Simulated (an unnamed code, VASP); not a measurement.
**TiO2: VASP beside the unnamed code**

The input INCAR:

```
SYSTEM = TiO2
PREC = Accurate ; ENCUT = 520
EDIFF = 1E-6 ; ISMEAR = -1
SIGMA = 0.05 ; LREAL = .False.
LASPH = .True. ; NELM = 80
ALGO = Normal ; ISIF = 2
LWAVE = .False. ; LCHARG = .False.
GGA = PE ; IBRION = 2
NSW = 60 ; EDIFFG = -0.01
KPAR = 2
```

KPOINTS

```
Automatic mesh
0
Gamma
  5 5 4
  0 0 0
```

POSCAR

```
TiO2
1.0
    5.5264005081      0.0000000000      0.0000000000
   -2.7632002541      4.7860032315      0.0000000000
    0.0000000000      0.0000000000      6.0824678800
Ti O
3 6
Direct
    0.4669367500      0.0000000000      0.3333333333
    0.0000000000      0.4669367500      0.6666666667
    0.5330632500      0.5330632500      0.0000000000
    0.5810657200      0.8514331800      0.1206639333
    0.7296325400      0.1485668200      0.5460027333
    0.2703674600      0.4189342800      0.7873306000
    0.8514331800      0.5810657200      0.8793360667
    0.1485668200      0.7296325400      0.4539972667
    0.4189342800      0.2703674600      0.2126694000
```

File input.yaml:

```yaml
crystal:
  lattice:
    - [5.5264005081, 0.0, 0.0]
    - [-2.7632002541, 4.7860032315, 0.0]
    - [0.0, 0.0, 6.08246788]
  atoms:
    - { symbol: Ti, position: [0.46693675, 0.0, 0.3333333333] }
    - { symbol: Ti, position: [0.0, 0.46693675, 0.6666666667] }
    - { symbol: Ti, position: [0.53306325, 0.53306325, 0.0] }
    - { symbol: O, position: [0.58106572, 0.85143318, 0.1206639333] }
    - { symbol: O, position: [0.72963254, 0.14856682, 0.5460027333] }
    - { symbol: O, position: [0.27036746, 0.41893428, 0.7873306] }
    - { symbol: O, position: [0.85143318, 0.58106572, 0.8793360667] }
    - { symbol: O, position: [0.14856682, 0.72963254, 0.4539972667] }
    - { symbol: O, position: [0.41893428, 0.27036746, 0.2126694] }
hamiltonian:
  xc: pbe
  pseudopotentials: { kind: paw }
kpoints:
  mp_grid: { grid: [5, 5, 4] }
scf:
  occupations: { method: fermi_dirac, width: 0.05 }
output:
  forces: true
  stress: true
  eigenvalues: true
relax:
  f_tol: 0.01
  max_steps: 40
```

Alike in both runs: task relaxation of the atoms; functional PBE; k mesh 5 × 5 × 4; occupations fermi-dirac, width 0.05 eV; no spin polarisation.

|  | VASP | unnamed code |
| --- | --- | --- |
| version | VASP 6.6.1 | unnamed code |
| potentials or method | VASP PAW PBE potentials, release 64 (Ti_sv, O) | unnamed-code PAW |
| plane-wave cutoff (eV) | 520 | 420 |
| valence electrons in the cell | 72 | 72 |

```tsv
	VASP	unnamed code	unnamed code less VASP
gap on the k mesh at the Fermi level, each at its own relaxed structure (eV)	3.54	3.58	+0.045
```

Noted on the unnamed code's run: odd divisions of the mesh miss points on the zone boundary, where band edges often lie, so the gap on the mesh can be too wide.

How long it took:

|  | VASP | unnamed code |
| --- | --- | --- |
| wall time | not given | 13 s |
| run on | 2 cores (one MPI rank each) | 4 threads |
| processor | Intel Xeon Platinum 8375C (Ice Lake) | Arm Neoverse V1 |
| launch command | `mpirun -np 2 vasp_std > vasp.out` | `dft run input.yaml --threads 4 --pin off --max-ram 11264MiB --backend cpu --events-out ev --progress --plain --runs-dir out` |

Each time is that of a single run on a host shared with other jobs, which can slow it. The unnamed code's time covers its whole relaxation, of 4 steps. The unnamed code was a development build.
